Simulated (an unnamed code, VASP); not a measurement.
## MgO in VASP and in the unnamed code

```
Mg O
1.0
     0.00000    2.08165    2.08165
     2.08165    0.00000    2.08165
     2.08165    2.08165    0.00000
Mg O
1 1
Direct
  0.00000 0.00000 0.00000
  0.50000 0.50000 0.50000
```

Alike in both runs: functional LDA; k mesh 8 × 8 × 8; occupations gaussian, width 0.1 eV; no spin polarisation.

The unnamed code relaxed the structure, and its values are those at the end. VASP's run is a single point on that final structure, the one shown.

|  | VASP | unnamed code |
| --- | --- | --- |
| version | VASP 6.6.1 | unnamed code |
| potentials or method | VASP PAW LDA potentials, release 64 (Mg, O), cutoff 520 eV | scalar-relativistic, plane waves, PAW |
| valence electrons in the cell | 8 | 16 |

The unnamed code gave:

```
gap on the k mesh at the Fermi level (eV) : 5.01
least direct gap on the mesh (eV)         : 5.01
pressure (GPa)                            : -0.3
```

**Question.** Which values does VASP return?

**Answer.** gap on the k mesh at the Fermi level (eV): 5.00; least direct gap on the mesh (eV): 5.00; pressure (GPa): -2.2.

LDA's correlation is that of Perdew and Zunger in VASP and of Perdew and Wang (1992) in the unnamed code. VASP's potentials hold 8 valence electrons a cell and the unnamed code's 16, so a difference there can come from the potentials and not from the codes.

How long it took:

|  | VASP | unnamed code |
| --- | --- | --- |
| wall time | not given | 8.3 s |
| run on | 1 core | 2 threads |
| processor | Intel Xeon 8259CL | AMD EPYC (Zen 3) |
| launch command | `mpirun -np 1 vasp_std > vasp.out` | `dft run input.yaml --threads 2 --pin off --max-ram 5120MiB --backend cpu --events-out ev --progress --plain --runs-dir out` |

Each time is that of a single run on a host shared with other jobs, which can slow it. The unnamed code's time covers its whole relaxation, of 5 steps. The unnamed code was a development build.
